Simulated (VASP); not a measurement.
# Ru (P6_3/mmc) in VASP: relaxation of cell and atoms with LDA

Aim: the relaxation of cell and atoms of Ru with LDA.

All numbers are computed with VASP 6.6.1; they aren't measurements. Logs are shortened: lines on timing, memory, paths and dates and some standing lists are left out, and cuts for length are marked.

### Step 1. The cell of the first run

Symmetry: P6_3/mmc, No. 194, hexagonal system. Conventional cell: a = 2.271 Å, b = 2.271 Å, c = 3.645 Å, α = 90.00°, β = 90.00°, γ = 120.00°. Within 3.0 Å of Ru (site symmetry -6m2) lie 12 Ru at 2.24 to 2.27 Å.

### Step 2. Relaxation of cell and atoms, LDA, target pressure 510 GPa, at which the enthalpy is minimised

Contents of INCAR:

```
ALGO = Normal
EDIFF = 1E-6
EDIFFG = -0.005
ENCUT = 600
GGA = CA
IBRION = 2
ISIF = 3
ISMEAR = -1
LASPH = T
LCHARG = F
LREAL = F
LWAVE = F
NELM = 80
NSW = 32
PREC = Accurate
PSTRESS = 5100.0
SIGMA = 0.1
```

Contents of KPOINTS:

```
k-points
0
Gamma
  20 20 11
```

Contents of POSCAR:

```
Ru
1.0
    2.2705061538      0.0000000000      0.0000000000
   -1.1352530769      1.9663160086      0.0000000000
    0.0000000000      0.0000000000      3.6445974528
Ru
2
Direct
    0.3333333333      0.6666666667      0.2500000000
    0.6666666667      0.3333333333      0.7500000000
```

Potentials or basis: VASP PAW LDA potentials, release 64 (Ru_pv).

The run is started by

```console
$ cat potpaw_LDA.64/Ru_pv/POTCAR > POTCAR
$ mpirun -np 1 vasp_std > vasp.out
```

OUTCAR:

```text
EDIFF = 1E-6
   EDIFFG = -0.005
   ENCUT = 600
   GGA = CA
   IBRION = 2
   ISIF = 3
   ISMEAR = -1
   LASPH = T
   LREAL = F
   NELM = 80
   NSW = 32
   PREC = Accurate
   PSTRESS = 5100.0

 ion  position               nearest neighbor table
   1  0.333  0.667  0.250-   2 2.24   2 2.24   2 2.24   2 2.24   2 2.24   2 2.24   2 3.19   2 3.19
                             2 3.19   2 3.19   2 3.19   2 3.19
   2  0.667  0.333  0.750-   1 2.24   1 2.24   1 2.24   1 2.24   1 2.24   1 2.24   1 3.19   1 3.19
                             1 3.19   1 3.19   1 3.19   1 3.19

  LATTYP: Found a hexagonal cell.
 ALAT       =     2.2705061538
 C/A-ratio  =     1.6051916207

  Lattice vectors:

 A1 = (   2.2705061538,   0.0000000000,   0.0000000000)
 A2 = (  -1.1352530769,   1.9663160086,   0.0000000000)
 A3 = (   0.0000000000,   0.0000000000,   3.6445974528)

Analysis of symmetry for initial positions (statically):
=====================================================================
 Subroutine PRICEL returns:
 Original cell was already a primitive cell.

 Routine SETGRP: Setting up the symmetry group for a
 hexagonal supercell.

 Subroutine GETGRP returns: Found 24 space group operations
 (whereof 12 operations were pure point group operations)
 out of a pool of 24 trial point group operations.

The static configuration has the point symmetry D_3d.
 The point group associated with its full space group is D_6h.

Analysis of symmetry for dynamics (positions and initial velocities):
=====================================================================
 Subroutine PRICEL returns:
 Original cell was already a primitive cell.

 Routine SETGRP: Setting up the symmetry group for a
 hexagonal supercell.

 Subroutine GETGRP returns: Found 24 space group operations
 (whereof 12 operations were pure point group operations)
 out of a pool of 24 trial point group operations.

The dynamic configuration has the point symmetry D_3d.
 The point group associated with its full space group is D_6h.

 Subroutine INISYM returns: Found 24 space group operations
 (whereof 12 operations are pure point group operations),
 and found     1 'primitive' translations

----------------------------------------------------------------------------------------

                                     Primitive cell

  volume of cell :      16.2714

  direct lattice vectors                    reciprocal lattice vectors
     2.270506154  0.000000000  0.000000000     0.440430429  0.254282627  0.000000000
    -1.135253077  1.966316009  0.000000000     0.000000000  0.508565254  0.000000000
     0.000000000  0.000000000  3.644597453     0.000000000  0.000000000  0.274378724

  length of vectors
     2.270506154  2.270506154  3.644597453     0.508565254  0.508565254  0.274378724

  position of ions in fractional coordinates (direct lattice)
     0.333333333  0.666666667  0.250000000
     0.666666667  0.333333333  0.750000000

  ion indices of the primitive-cell ions
   primitive index   ion index
                 1           1
                 2           2

----------------------------------------------------------------------------------------

 KPOINTS: k-points

Automatic generation of k-mesh.
 Grid dimensions read from file:
 generate k-points for:   20   20   11

 Generating k-lattice:

  Cartesian coordinates                     Fractional coordinates (reciprocal lattice)
     0.022021521  0.012714131  0.000000000     0.050000000 -0.000000000  0.000000000
     0.000000000  0.025428263  0.000000000     0.000000000  0.050000000  0.000000000
     0.000000000  0.000000000  0.024943520     0.000000000  0.000000000  0.090909091

  Length of vectors
     0.025428263  0.025428263  0.024943520

  Shift w.r.t. Gamma in fractional coordinates (k-lattice)
     0.000000000  0.000000000  0.000000000

 Subroutine IBZKPT returns following result:
 ===========================================

 Found    264 irreducible k-points:

 Following reciprocal coordinates:
            Coordinates               Weight
  0.000000  0.000000  0.000000      1.000000
  0.050000  0.000000  0.000000      6.000000
  0.100000  0.000000  0.000000      6.000000
  0.150000  0.000000  0.000000      6.000000
  0.200000  0.000000  0.000000      6.000000
  0.250000 -0.000000  0.000000      6.000000
[... 16 lines left out ...]
  0.200000  0.100000  0.000000     12.000000
  0.250000  0.100000  0.000000     12.000000
 [... further k-points ...]
   k-points           NKPTS =    264   k-points in BZ     NKDIM =    264   number of bands    NBANDS=     18
   number of dos      NEDOS =    301   number of ions     NIONS =      2
   total plane-waves  NPLWV =   9720
   dimension x,y,z NGX =    18 NGY =   18 NGZ =   30
   dimension x,y,z NGXF=    36 NGYF=   36 NGZF=   60
   ions per type =               2
   NGX,Y,Z   is equivalent  to a cutoff of  13.18, 13.18, 13.68 a.u.
   NGXF,Y,Z  is equivalent  to a cutoff of  26.36, 26.36, 27.37 a.u.
 SYSTEM =  unknown system
   PREC   = accura    normal or accurate (medium, high low for compatibility)
   ISTART =      0    job   : 0-new  1-cont  2-samecut
   ICHARG =      2    charge: 1-file 2-atom 10-const
   ISPIN  =      1    spin polarized calculation?
   LNONCOLLINEAR =      F non collinear calculations
   LSORBIT =      F    spin-orbit coupling
   LASPH  =      T    aspherical Exc in radial PAW
   ENCUT  =  600.0 eV  44.10 Ry    6.64 a.u.   4.53  4.53  7.28*2*pi/ulx,y,z
   NELM   =     80;   NELMIN=  2; NELMDL= -5     # of ELM steps
   EDIFF  = 0.1E-05   stopping-criterion for ELM
   LREAL  =      F    real-space projection
   EDIFFG = -.5E-02   stopping-criterion for IOM
   NSW    =     32    number of steps for IOM
   IBRION =      2    ionic relax: 0-MD 1-quasi-New 2-CG
   NFREE  =      1    steps in history (QN), initial steepest desc. (CG)
   ISIF   =      3    stress and relaxation
   ISYM   =      2    0-nonsym 1-usesym 2-fastsym
   POTIM  = 0.5000    time-step for ionic-motion
   TEBEG  =    0.0;   TEEND  =   0.0 temperature during run
   PSTRESS= 5100.0 pullay stress
   NELECT =      28.0000    total number of electrons
   NUPDOWN=      -1.0000    fix difference up-down
   EMIN   =  10.00;   EMAX   =-10.00  energy-range for DOS
   EFERMI =   0.00;   METHOD = LEGACY
   ISMEAR =    -1;   SIGMA  =   0.10  broadening in eV -4-tet -1-fermi 0-gaus
   EFERMI_NEDOS =   21; number of points for ismear=-14 and -15
   IALGO  =     38    algorithm
   IMIX   =      4    mixing-type and parameters
     AMIX     =   0.40;   BMIX     =  1.00
     AMIX_MAG =   1.60;   BMIX_MAG =  1.00
  volume/ion in A,a.u.               =       8.14        54.90
  Fermi-wavevector in a.u.,A,eV,Ry     =   1.961789  3.707244 52.363607  3.848617
  Thomas-Fermi vector in A             =   2.986621
   LORBIT       =      0    0 simple, 1 ext, 2 COOP (PROOUT), +10 PAW based schemes
   GGA     = CA    functional components
   LHFCALC =     F    Hartree Fock is set to
   AEXX    =    0.0000 exact exchange contribution
   IVDW    =     0    specifies the selected vdW correction
   LEPSILON=     F    determine dielectric tensor
   LRPA    =     F    only Hartree local field effects (RPA)
 conjugate gradient relaxation of ions
 non-spin polarized calculation
  energy-cutoff  :      600.00
  volume of cell :       16.27
 maximum number of plane-waves:       565
   NGX =  9   NGY =  9   NGZ = 15

--------------------------------------- Ionic step        1  -------------------------------------------

 number of electron      28.0000013 magnetization

 Free energy of the ion-electron system (eV)
  ---------------------------------------------------
  ext. energy  EPLUGINS =         0.00000000
  ---------------------------------------------------
  free energy    TOTEN  =       -10.84255189 eV

  energy without entropy =      -10.81452932  energy(sigma->0) =      -10.82854060

------------------------ aborting loop because EDIFF is reached ----------------------------------------

  FORCE on cell =-STRESS in cart. coord.  units (eV):
  Direction    XX          YY          ZZ          XY          YZ          ZX
  --------------------------------------------------------------------------------------
  -------------------------------------------------------------------------------------
  Total       53.1456273     53.1456273     53.2230575      0.0000000      0.0000000     -0.0000000
  in kB     5233.0219233   5233.0219231   5240.6461404      0.0000000      0.0000000     -0.0000000
  external PRESSURE =     135.5633289 kB  Pullay stress =    5100.0000000 kB
[... 99 lines left out ...]
  enthalpy is  TOTEN    =        40.9479375861 eV   P V=       52.1302244836

--------------------------------------- Ionic step        4  -------------------------------------------

 number of electron      28.0000010 magnetization

 Free energy of the ion-electron system (eV)
  ---------------------------------------------------
  ext. energy  EPLUGINS =         0.00000000
  ---------------------------------------------------
  free energy    TOTEN  =       -11.16399039 eV

  energy without entropy =      -11.13583352  energy(sigma->0) =      -11.14991196

 E-fermi :  24.6309     XC(G=0): -17.6918

 val. band max:       24.6181745864   @ k =   0.1000   0.0000   0.3636
 cond. band min:      24.6323064564   @ k =   0.3000   0.1500   0.0000
 fundamental gap:      0.0141318700
 Fermi energy:        24.6309212373

 k-point     1 :       0.0000    0.0000    0.0000
  band No.  band energies     occupation
      1     -22.7764      2.00000
      2     -18.4069      2.00000
      3     -18.4069      2.00000
      4     -17.7230      2.00000
      5     -17.7230      2.00000
      6     -17.5988      2.00000
[... 10 lines left out ...]
     17      26.7286      0.00000
     18      27.6447      0.00000
[... 466 lines left out ...]
      2     -20.9566      2.00000
      3     -20.3650      2.00000
      4     -19.2382      2.00000
      5     -18.2993      2.00000
      6     -18.2712      2.00000
[... 10 lines left out ...]
     17      28.0676      0.00000
     18      34.2898      0.00000

 [... further k-points ...]
[... 5 lines left out ...]
  --------------------------------------------------------------------------------------
  -------------------------------------------------------------------------------------
  Total       52.1021685     52.1021685     52.1086376      0.0000000      0.0000000     -0.0000000
  in kB     5099.0462381   5099.0462379   5099.6793462      0.0000000      0.0000000     -0.0000000
  external PRESSURE =      -0.7427259 kB  Pullay stress =    5100.0000000 kB
[... 17 lines left out ...]
  FREE ENERGIE OF THE ION-ELECTRON SYSTEM (eV)
  ---------------------------------------------------
  free  energy   TOTEN  =       -11.1639903937 eV

  energy  without entropy=      -11.1358335246  energy(sigma->0) =      -11.14991196

  enthalpy is  TOTEN    =        40.9479237002 eV   P V=       52.1119140939

 reached required accuracy - stopping structural energy minimisation
```

It took 81 s on 1 thread of AMD EPYC 9R45 (Zen 5), shared host; peak memory 0.16 GiB.

Results:

```
Free energy                                                : -11.1640 eV
Relaxed volume                                             : 8.19 Å³/atom
Relaxed cell                                               : a = 2.275 Å, b = 2.275 Å, c = 3.652 Å, α = 90.00°, β = 90.00°, γ = 120.00°
Space group after relaxing (to 0.1 Å)                      : P6_3/mmc (No. 194)
Energy change on relaxing (the run minimises the enthalpy) : -160.7 meV/atom
Ionic steps                                                : 4
Pressure after relaxing                                    : 509.9 GPa
Band gap on the k mesh                                     : zero (bands 14 and 15 overlap by 7.07 eV)
```

The path:
```
step  energy change (eV)  largest force (eV/Å)  pressure (GPa)  volume (Å³)
   1              0.0000                0.0000          523.56        16.27
   2             -4.4218                0.0000          335.30        17.95
   3             -0.3397                0.0000          509.22        16.38
   4             -0.3214                0.0000          509.93        16.37
```

Final structure:
```xyz
2
Lattice="2.2750 0.0000 0.0000 -1.1375 1.9702 0.0000 0.0000 0.0000 3.6523" Properties=species:S:1:pos:R:3 pbc="T T T"
Ru    0.0000    1.3135    0.9131
Ru    1.1375    0.6567    2.7392
```

Caveat: the cell is relaxed towards a set pressure, so the run minimises the enthalpy, not the energy.
